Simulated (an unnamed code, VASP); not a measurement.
**SiS3 in VASP and in the unnamed code**

Contents of INCAR:

```
ALGO = Normal
EDIFF = 1E-7
EDIFFG = -0.04
ENCUT = 500
GGA = PE
GGA_COMPAT = F
IBRION = 2
ISIF = 3
ISMEAR = 0
LASPH = T
LCHARG = F
LREAL = F
LWAVE = F
NELM = 120
NELMIN = 4
NSW = 90
PREC = Accurate
SIGMA = 0.1
```

KPOINTS

```
k-points
0
Gamma
  6 6 6
```

File POSCAR:

```
SiS3
1.0
    0.0000000000      3.1749014538      3.1749014538
    3.1749014538      0.0000000000      3.1749014538
    3.1749014538      3.1749014538      0.0000000000
Si S
1 3
Direct
    0.0000000000      0.0000000000      0.0000000000
    0.5000000000      0.5000000000      0.5000000000
    0.2500000000      0.2500000000      0.2500000000
    0.7500000000      0.7500000000      0.7500000000
```

Input for the unnamed code:

```yaml
crystal:
  lattice:
    - [0.0, 3.1749014538, 3.1749014538]
    - [3.1749014538, 0.0, 3.1749014538]
    - [3.1749014538, 3.1749014538, 0.0]
  atoms:
    - { symbol: Si, position: [0.0, 0.0, 0.0] }
    - { symbol: S, position: [0.5, 0.5, 0.5] }
    - { symbol: S, position: [0.25, 0.25, 0.25] }
    - { symbol: S, position: [0.75, 0.75, 0.75] }
basis:
  ecutwfc: 420
kpoints:
  mp_grid: { grid: [6, 6, 6] }
hamiltonian:
  xc: pbe
scf:
  occupations: { method: gaussian, width: 0.1 }
  lower_state_search: "off"
output:
  forces: true
  stress: true
  eigenvalues: true
relax:
  adjacent_minimum: "off"
  f_tol: 0.04
  max_steps: 70
  cell: { stress_tol: 0.4 }
```

Alike in both runs: task relaxation of cell and atoms; functional PBE; k mesh 6 × 6 × 6; occupations gaussian, width 0.1 eV; no spin polarisation.

```csv
,VASP,unnamed code
version,VASP 6.6.1,unnamed code
potentials or method,"VASP PAW PBE potentials, release 64 (Si, S), cutoff 500 eV","scalar-relativistic, plane waves, PAW"
valence electrons in the cell,22,22
```

The unnamed code gave:

```
gap on the k mesh at the Fermi level, each at its own relaxed structure (eV) : none
relaxed volume (Å³/atom)                                                     : 15.54
relaxed cell length with the largest relative difference (Å)                 : 4.447
```

Estimate VASP's values.

gap on the k mesh at the Fermi level, each at its own relaxed structure (eV): none; relaxed volume (Å³/atom): 15.49; relaxed cell length with the largest relative difference (Å): 4.442.

A gap of «none» marks a metal or a gap that the smearing closes.
